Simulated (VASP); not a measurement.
# Al16N16F (a cell with a defect) in VASP: single point with PBE

Aim: the single point of Al16N16F (a cell with a defect) with PBE.

Program: VASP 6.6.1. These are calculated values, not measurements. Logs are shortened: lines on timing, memory, paths and dates and some standing lists are left out, and cuts for length are marked.

### Step 1. The cell of the first run

The cell holds a defect, 33 atoms: a = 6.260 Å, b = 6.260 Å, c = 10.035 Å, α = 90.00°, β = 90.00°, γ = 120.00°.

### Step 2. Single point, PBE, collinear spin

INCAR reads:

```
PREC     = Accurate       # precision mode
ENCUT    = 520            # plane-wave cutoff, eV
EDIFF    = 1E-6           # SCF threshold, eV
ISMEAR   = 0              # smearing method
SIGMA    = 0.01           # smearing width, eV
LREAL    = Auto         
LASPH    = T              # aspherical terms in the spheres
NELM     = 200            # most SCF steps
ALGO     = Normal         # electronic algorithm
ISIF     = 2              # what is computed and relaxed
LWAVE    = F              # write WAVECAR
LCHARG   = F              # write CHGCAR
ISPIN    = 2              # spin polarisation
MAGMOM   = 0.01 0 0 0 0.01 0 0 0 0 0 0 0 0 0 0 0 0.08 0.37 0.02 0.02 0.01 0.42 0.12 0.03 0.07 0.02 0.01 0.04 0.07 0.12 0.02 0.04 0.21 # initial moments
LORBIT   = 11             # projections on sites
NUPDOWN  = 2.0            # fixed moment
GGA      = PE             # functional
NBANDS   = 94             # bands
NELECT   = 134.0        
GGA_COMPAT= F            
ISYM     = -1
```

KPOINTS reads:

```
explicit points
1
Reciprocal
  0.25000000   0.25000000   0.25000000 1
```

POSCAR reads:

```
Al16N16F
1.0
    6.2595139092      0.0000000618      0.0000000000
   -3.1297570081      5.4208980298      0.0000000000
    0.0000000000      0.0000000000     10.0348065900
Al N F
16 16 1
Direct
    0.3460958601      0.1737917781      0.2527772837
    0.1676533679      0.3325355122      0.5048856257
    0.3335316434      0.1660187652      0.7509657544
    0.1604611086      0.3300834470      0.9928471871
    0.3373812517      0.6684196203      0.2607939503
    0.1678120287      0.8362056478      0.5049581113
    0.3295025043      0.6630898447      0.7474996863
    0.1605254630      0.8322461048      0.9921009308
    0.8298010250      0.1641634478      0.2503770217
    0.6732651514      0.3367023388      0.5070629973
    0.8310666514      0.1634722892      0.7522982063
    0.6637022241      0.3325863478      0.9998028184
    0.8265529987      0.6655292369      0.2519272969
    0.6679532495      0.8344100093      0.5042331579
    0.8307995121      0.6648249190      0.7519110769
    0.6571047986      0.8298252212      0.9983191164
    0.3465941247      0.1763605753      0.4478378291
    0.1748206061      0.3557192557      0.1821541249
    0.3294746625      0.1673230703      0.9404214194
    0.1651771491      0.3283293953      0.6931751252
    0.3321398932      0.6681754982      0.4462357700
    0.1779800638      0.8216420696      0.1817727250
    0.3250746496      0.6651231001      0.9368680504
    0.1657660398      0.8313500009      0.6935223497
    0.8318485676      0.1701732525      0.4444865777
    0.6706674101      0.3349096068      0.1902527482
    0.8258386836      0.1643518040      0.9409568068
    0.6682275422      0.3304987325      0.6950036906
    0.8312433194      0.6634268531      0.4462331430
    0.6474215524      0.8251651629      0.1852570679
    0.8256566071      0.6663845165      0.9410622153
    0.6656980274      0.8296087952      0.6930883952
    0.0187191511      0.0056545950      0.2966438595
```

Potentials or basis: VASP PAW PBE potentials, release 64 (Al, N, F).

Launch:

```sh
cat potpaw_PBE.64/Al/POTCAR potpaw_PBE.64/N/POTCAR potpaw_PBE.64/F/POTCAR > POTCAR
mpirun -np 1 vasp_std > vasp.out
```

OUTCAR:

```text
PREC = Accurate
   ENCUT = 520
   EDIFF = 1E-6
   ISMEAR = 0
   LREAL = Auto
   LASPH = T
   NELM = 200
   ISIF = 2
   ISPIN = 2
   LORBIT = 11
   NUPDOWN = 2.0
   GGA = PE
   NELECT = 134.0
   ISYM = -1

 ion  position               nearest neighbor table
   1  0.346  0.174  0.253-  33 1.83  26 1.87  17 1.96  22 2.04  18 2.04  13 3.04   9 3.06  12 3.07
                            10 3.11   2 3.12   6 3.12   5 3.12   5 3.14   4 3.20   9 3.20   8 3.21
   2  0.168  0.333  0.505-  20 1.89  17 1.91  21 1.91  25 1.92   7 3.02   5 3.05   3 3.06  11 3.08
                             6 3.11  10 3.11   1 3.12  14 3.12  14 3.14   9 3.14  10 3.15   6 3.15
   3  0.334  0.166  0.751-  20 1.88  28 1.90  19 1.90  24 1.90   8 3.02   4 3.04   6 3.05   2 3.06
                            10 3.06  12 3.07  15 3.12  11 3.12   7 3.12   7 3.14  11 3.14  15 3.14
   4  0.160  0.330  0.993-  19 1.87  27 1.89  23 1.90  18 1.90  11 3.00   3 3.04   7 3.05   8 3.12
                            12 3.12  16 3.12  16 3.14  12 3.14   8 3.14   9 3.15   1 3.20   5 3.26
   5  0.337  0.668  0.261-  30 1.84  21 1.86  18 1.87  22 1.87  14 3.03   2 3.05   6 3.06  13 3.07
                             9 3.09   1 3.12   1 3.14  16 3.15   9 3.17  13 3.19   4 3.26   8 3.27
   6  0.168  0.836  0.505-  24 1.89  21 1.90  29 1.92  17 1.93   7 3.04   3 3.05   5 3.06  15 3.08
                             2 3.11  10 3.11  14 3.12   1 3.12  14 3.14  13 3.14  10 3.15   2 3.15
   7  0.330  0.663  0.747-  24 1.88  20 1.89  23 1.90  32 1.90   2 3.02   6 3.04   4 3.05  14 3.05
                             8 3.06  16 3.08  11 3.12   3 3.12  15 3.13  15 3.13   3 3.14  11 3.14
   8  0.161  0.832  0.992-  23 1.88  31 1.89  19 1.89  22 1.91  15 3.00   3 3.02   7 3.06   4 3.12
                            16 3.12  12 3.12  12 3.14   4 3.14  16 3.14  13 3.17   1 3.21   5 3.27
   9  0.830  0.164  0.250-  26 1.89  33 1.94  25 1.95  30 1.95  18 2.00   1 3.06   5 3.09  12 3.10
[... 16 lines left out ...]
  18  0.175  0.356  0.182-   5 1.87   4 1.90   9 2.00   1 2.04
  19  0.329  0.167  0.940-   4 1.87   8 1.89   3 1.90  12 1.91
  20  0.165  0.328  0.693-   3 1.88   2 1.89   7 1.89  11 1.91
  21  0.332  0.668  0.446-   5 1.86   6 1.90  14 1.91   2 1.91
  22  0.178  0.822  0.182-   5 1.87   8 1.91  13 2.03   1 2.04
[... 8 lines left out ...]
  31  0.826  0.666  0.941-   8 1.89  16 1.89  15 1.90  12 1.90
  32  0.666  0.830  0.693-  15 1.88  14 1.90   7 1.90  11 1.90
  33  0.019  0.006  0.297-   1 1.83  13 1.90   9 1.94

IMPORTANT INFORMATION: All symmetrisations will be switched off!
NOSYMM: (Re-)initialisation of all symmetry stuff for point group C_1.

----------------------------------------------------------------------------------------

                                     Primitive cell

  volume of cell :     340.5029

  direct lattice vectors                    reciprocal lattice vectors
     6.259513909  0.000000062  0.000000000     0.159756813  0.092235641  0.000000000
    -3.129757008  5.420898030  0.000000000    -0.000000002  0.184471279  0.000000000
     0.000000000  0.000000000 10.034806590     0.000000000  0.000000000  0.099653141
[... 156 lines left out ...]
 cond. band min:       5.9586227313   @ k =   0.2500   0.2500   0.2500
 fundamental gap:      0.2649021335
 Fermi energy:         5.7189341615

 spin component 1

 k-point     1 :       0.2500    0.2500    0.2500
  band No.  band energies     occupation
      1     -18.9621      1.00000
      2      -8.5387      1.00000
      3      -8.1753      1.00000
      4      -8.0020      1.00000
      5      -7.7466      1.00000
      6      -7.5957      1.00000
[... 71 lines left out ...]
     78      13.0155      0.00000
     79      13.2552      0.00000
 Fermi energy:         5.8134425897

 spin component 2

 k-point     1 :       0.2500    0.2500    0.2500
  band No.  band energies     occupation
      1     -18.6251      1.00000
      2      -8.3606      1.00000
      3      -7.9970      1.00000
      4      -7.8215      1.00000
      5      -7.6428      1.00000
      6      -7.4687      1.00000
[... 71 lines left out ...]
     78      13.0447      0.00000
     79      13.2951      0.00000
 [bands above 79 left out]

------------------------ aborting loop because EDIFF is reached ----------------------------------------

  FORCE on cell =-STRESS in cart. coord.  units (eV):
  Direction    XX          YY          ZZ          XY          YZ          ZX
  --------------------------------------------------------------------------------------
  -------------------------------------------------------------------------------------
  Total        2.3577771     -8.4632906      5.3674028     -6.4362325      1.3522879      2.9547528
  in kB       11.0941100    -39.8225421     25.2553805    -30.2845726      6.3629555     13.9030755
  external PRESSURE =      -1.1576839 kB  Pullay stress =       0.0000000 kB

 VOLUME and BASIS-vectors are now :
 -----------------------------------------------------------------------------
  energy-cutoff  :      520.00
  volume of cell :      340.50
      direct lattice vectors                 reciprocal lattice vectors
     6.259513909  0.000000062  0.000000000     0.159756813  0.092235641  0.000000000
    -3.129757008  5.420898030  0.000000000    -0.000000002  0.184471279  0.000000000
     0.000000000  0.000000000 10.034806590     0.000000000  0.000000000  0.099653141

 POSITION                                       TOTAL-FORCE (eV/Angst)
 -----------------------------------------------------------------------------------
      1.62247      0.94211      2.53657         0.031756      0.002503      0.010965
      0.00867      1.80264      5.06643         0.005470     -0.017603     -0.015872
      1.56815      0.89997      7.53580         0.006920     -0.011028     -0.005262
     -0.02867      1.78935      9.96303         0.021861     -0.004968     -0.001467
      0.01985      3.62343      2.61702        -0.004231     -0.020206      0.013287
     -1.56670      4.53299      5.06716        -0.005513      0.016837     -0.012337
[... 25 lines left out ...]
      1.57047      4.49722      6.95501        -0.002293      0.010840      0.001588
      0.09948      0.03065      2.97676        -0.039647     -0.002683      0.003034
 -----------------------------------------------------------------------------------
    total drift:                                0.000694      0.004984      0.003675

  FREE ENERGIE OF THE ION-ELECTRON SYSTEM (eV)
  ---------------------------------------------------
  free  energy   TOTEN  =      -247.2494481805 eV

  energy  without entropy=     -247.2494481805  energy(sigma->0) =     -247.24944818

 total charge

# of ion       s       p       d       tot
------------------------------------------
    1        0.355   0.393   0.000   0.748
    2        0.371   0.425   0.000   0.796
    3        0.372   0.430   0.000   0.802
    4        0.374   0.430   0.000   0.804
    5        0.381   0.456   0.000   0.837
    6        0.373   0.423   0.000   0.796
[... 25 lines left out ...]
   32        1.232   2.605   0.000   3.838
   33        1.768   4.428   0.000   6.196
--------------------------------------------------
tot         27.467  52.678   0.000  80.145

 magnetization (x)

# of ion       s       p       d       tot
------------------------------------------
    1       -0.002   0.010   0.000   0.008
    2       -0.001   0.000   0.000  -0.000
    3       -0.000   0.000   0.000   0.000
    4       -0.002   0.003   0.000   0.001
    5       -0.004   0.006   0.000   0.002
    6       -0.000  -0.000   0.000  -0.000
[... 25 lines left out ...]
   32        0.001   0.036   0.000   0.037
   33        0.001   0.186   0.000   0.188
--------------------------------------------------
tot          0.016   1.470   0.000   1.486
```

stdout:

```text
POSCAR found type information on POSCAR AlN F
 POSCAR found :  3 types and      33 ions
 scaLAPACK will be used
 LDA part: xc-table for (Slater+PW92), standard interpolation
 POSCAR, INCAR and KPOINTS ok, starting setup
 FFT: planning ... GRIDC
 FFT: planning ... GRID_SOFT
 FFT: planning ... GRID
 WAVECAR not read
 entering main loop
 the old and the new charge density differ
 old charge density:   135.00000 new  134.00000
    0.331E+01
```

Run time: 6.6 min. Hardware: 1 thread of Intel Xeon 8259CL, shared host; peak memory 0.58 GiB.

Results:

| Property | Result |
| --- | --- |
| Free energy | -247.2494 eV |
| Largest force | 0.040 eV/Å |
| Net moment | 2.00 μB per cell |
| Site moments | Al +0.01, -0.00, +0.00 (each value once); N +0.07, +0.32, +0.02, +0.01, +0.36, +0.10, +0.03, +0.06, +0.04 (each value once); F +0.19 μB |
| Valence electrons inside the program's atomic spheres | Al 0.75, 0.80, 0.84, 0.81, 0.83, 0.79 (each value once); N 3.82, 3.76, 3.84, 3.75, 3.83, 3.85 (each value once); F 6.20 |

Forces in eV/Å, atoms in the order of the input:
```
Al   0.032  0.003  0.011
Al   0.005 -0.018 -0.016
Al   0.007 -0.011 -0.005
Al   0.022 -0.005 -0.001
Al  -0.004 -0.020  0.013
Al  -0.006  0.017 -0.012
Al   0.000  0.011 -0.005
Al  -0.014  0.005  0.019
Al   0.005  0.017  0.015
Al   0.003 -0.004  0.005
Al  -0.012 -0.008 -0.010
Al  -0.009  0.015  0.007
Al   0.010 -0.028 -0.006
Al   0.000  0.005  0.002
Al  -0.007  0.001  0.009
Al   0.023 -0.006 -0.020
N   -0.017 -0.003 -0.006
N   -0.013 -0.007  0.013
N   -0.008  0.005  0.009
N   -0.002 -0.006 -0.004
N    0.007 -0.001 -0.020
N   -0.019  0.013 -0.004
N    0.014 -0.006  0.007
N    0.006  0.010  0.002
N    0.012  0.000 -0.009
N   -0.013  0.021 -0.005
N    0.004 -0.015  0.001
N    0.010 -0.007 -0.002
N    0.005  0.006 -0.006
N    0.018  0.003  0.002
N   -0.017  0.006  0.012
N   -0.002  0.011  0.002
F   -0.040 -0.003  0.003
```

Caveat: the cell carries a net charge on a neutralising background, which shifts energy and pressure; the cell is charged against a uniform background, so pressure and absolute levels hang on convention; the total moment is fixed, so each spin has its own Fermi level and the state may be an excited one.
